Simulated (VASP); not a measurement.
# NbB2: single point with LDA

Crystal: NbB2.

```
Nb B
1.0
     3.08600    0.00000    0.00000
    -1.54300    2.67255    0.00000
     0.00000    0.00000    3.30600
Nb B
1 2
Direct
  0.00000 0.00000 0.00000
  0.33333 0.66667 0.50000
  0.66667 0.33333 0.50000
```

```json
{"Program": "VASP 6.6.1", "Task": "single point", "Functional": "LDA", "Potentials or basis": "VASP PAW LDA potentials, release 64 (Nb_sv, B)", "Cutoff": "500 eV", "k mesh": "10 × 10 × 8", "Occupations": "methfessel-paxton, width 0.1 eV", "Spin": "no spin polarisation", "Dipole correction": "no", "Further INCAR settings": "ALGO = Normal; EDIFF = 1e-06; NBANDS = 16"}
```

The pressure is -5.0 GPa and the band gap on the k mesh is zero (an odd number of electrons rules out a gap without spin polarisation).

Stress tensor (GPa, compression positive):
```
-4.55  0.00  0.00
 0.00 -4.55  0.00
 0.00  0.00 -5.94
```

Levels at points of the mesh, in eV from the Fermi level:
| k point | band 6 | band 7 | band 8 | band 9 | band 10 | band 11 | band 12 | band 13 |
| --- | --- | --- | --- | --- | --- | --- | --- | --- |
| (0.00, 0.00, 0.00) | -4.29 | -4.29 | -4.29 | -3.09 | 1.32 | 1.32 | 3.19 | 3.19 |
| (0.50, 0.00, 0.00) | -9.62 | -5.21 | -4.45 | -4.20 | 0.38 | 1.79 | 2.67 | 3.27 |
| (0.00, 0.00, 0.50) | -8.55 | -1.93 | -1.93 | -1.72 | -1.72 | -1.13 | -1.13 | 0.65 |
| (0.50, 0.00, 0.50) | -8.05 | -6.24 | -5.79 | -3.30 | 2.19 | 3.05 | 3.76 | 5.14 |

Run time: 16 s on 1 thread of Intel(R) Xeon(R) Processor (Emerald Rapids), on a shared host, peak memory 0.15 GiB.

Caveat: the cell stands under tension; an odd number of electrons without spin polarisation forces a metal; a magnetic or distorted state may lie lower.
